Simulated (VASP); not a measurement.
A run of VASP 6.6.1 is set up as follows.

Contents of INCAR:

```
PREC = Accurate ; ENCUT = 520
EDIFF = 1E-6 ; ISMEAR = 0
SIGMA = 0.05 ; LREAL = False
LASPH = True ; NELM = 80
ALGO = Normal ; ISIF = 2
LWAVE = False ; LCHARG = False
GGA = PS ; NBANDS = 15
```

File KPOINTS:

```
regular mesh
0
Gamma
  6 6 6
```

File POSCAR:

```
KI
1.0
    4.2911966600      0.0000000000      0.0000000000
    0.0000000000      4.2911966600      0.0000000000
    0.0000000000      0.0000000000      4.6344923928
K I
1 1
Direct
    0.0000000000      0.0000000000      0.0000000000
    0.5000000000      0.5000000000      0.5000000000
```

Potentials or basis: VASP PAW PBE potentials, release 64 (K_sv, I).

Run with:

```console
$ cat potpaw_PBE.64/K_sv/POTCAR potpaw_PBE.64/I/POTCAR > POTCAR
$ mpirun -np 1 vasp_std > vasp.out
```

Estimate the pressure.

-1.3 GPa.

Estimate the band gap on the k mesh.

2.81 eV (least direct gap 3.11 eV).

Stress tensor (GPa, compression positive):
```
-0.63  0.00  0.00
 0.00 -0.63  0.00
 0.00  0.00 -2.55
```

Caveat: the cell differs from its parent crystal (strain +0.000 along x and y, +0.080 along z); the PAW data sets were made with another functional, which shifts forces and pressure a little; spin-orbit coupling is left out, which moves the levels of the heavy elements. A k mesh can miss the band edges.

The PBEsol single point behind this (2 atoms in its input) took 38 s (wall time) on one MPI rank of Intel Xeon Platinum 8259CL (Skylake/Cascade Lake). The host was shared with other jobs, which can slow a run.
